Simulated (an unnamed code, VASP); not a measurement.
**GaP in VASP and in the unnamed code**

Contents of INCAR:

```
ALGO = Normal
EDIFF = 1E-6
ENCUT = 520
GGA = PE
ISIF = 2
ISMEAR = 0
LASPH = True
LCHARG = False
LREAL = False
LWAVE = False
NBANDS = 26
NELM = 100
PREC = Accurate
SIGMA = 0.05
```

Contents of KPOINTS:

```
k-points
0
Gamma
  9 9 9
```

POSCAR

```
GaP
1.0
    1.7970174464      1.0375085064      6.7166522087
   -1.7970174464      1.0375085064      6.7166522087
    0.0000000000     -2.0750170128      6.7166522086
Ga P
2 2
Direct
    0.4355841032      0.4355841032      0.4355841032
    0.5644158968      0.5644158968      0.5644158968
    0.0575077006      0.0575077006      0.0575077006
    0.9424922994      0.9424922994      0.9424922994
```

Input for the unnamed code:

```yaml
crystal:
  lattice:
    - [1.7970174464, 1.0375085064, 6.7166522087]
    - [-1.7970174464, 1.0375085064, 6.7166522087]
    - [0.0, -2.0750170128, 6.7166522086]
  atoms:
    - { symbol: Ga, position: [0.4355841032, 0.4355841032, 0.4355841032] }
    - { symbol: Ga, position: [0.5644158968, 0.5644158968, 0.5644158968] }
    - { symbol: P, position: [0.0575077006, 0.0575077006, 0.0575077006] }
    - { symbol: P, position: [0.9424922994, 0.9424922994, 0.9424922994] }
basis:
  ecutwfc: 420
kpoints:
  mp_grid: { grid: [9, 9, 9] }
hamiltonian:
  xc: pbe
  pseudopotentials: { kind: paw, paw: { folder: soft_1 } }
scf:
  occupations: { method: gaussian, width: 0.05 }
output:
  forces: true
  stress: true
  eigenvalues: true
  write_density: true
  write_potential: true
  elf: true
  volumetric_format: npy
```

Alike in both runs: task single point; functional PBE; k mesh 9 × 9 × 9; occupations gaussian, width 0.05 eV; no spin polarisation.

```csv
,VASP,unnamed code
version,VASP 6.6.1,unnamed code
potentials or method,"VASP PAW PBE potentials, release 64 (Ga_d, P)","scalar-relativistic, plane waves, PAW"
plane-wave cutoff (eV),520,420
valence electrons in the cell,36,36
```

|  | VASP | unnamed code | unnamed code less VASP |
| --- | --- | --- | --- |
| gap on the k mesh at the Fermi level (eV) | 0.14 | 0.14 | -0.004 |
| least direct gap on the mesh (eV) | 0.14 | 0.14 | -0.004 |
| pressure (GPa) | 11.2 | 11.3 | +0.14 |
| traceless stress, the component that is largest in VASP (GPa) | -16.79 | -16.79 | +0.005 |
| rms of the force components (eV/Å) | 0.666 | 0.665 | -0.0003 |

Atom by atom the forces differ by 0.009 eV/Å (rms over components). The functional is the same, so the differences come from potentials, cutoffs and numerics.

Run times:

|  | VASP | unnamed code |
| --- | --- | --- |
| wall time | not given | 10 s |
| run on | 1 core | 1 thread |
| processor | AMD EPYC 9R45 (Zen 5) | Intel Xeon Platinum 8259CL (Skylake/Cascade Lake) |
| launch command | `mpirun -np 1 vasp_std > vasp.out` | `dft run input.yaml --threads 1 --pin off --max-ram 2048MiB --backend cpu --events-out ev --progress --plain --runs-dir out` |

Each time is that of a single run on a shared host, so it is rough. A time includes anything else that the run computed. The unnamed code was a development build.
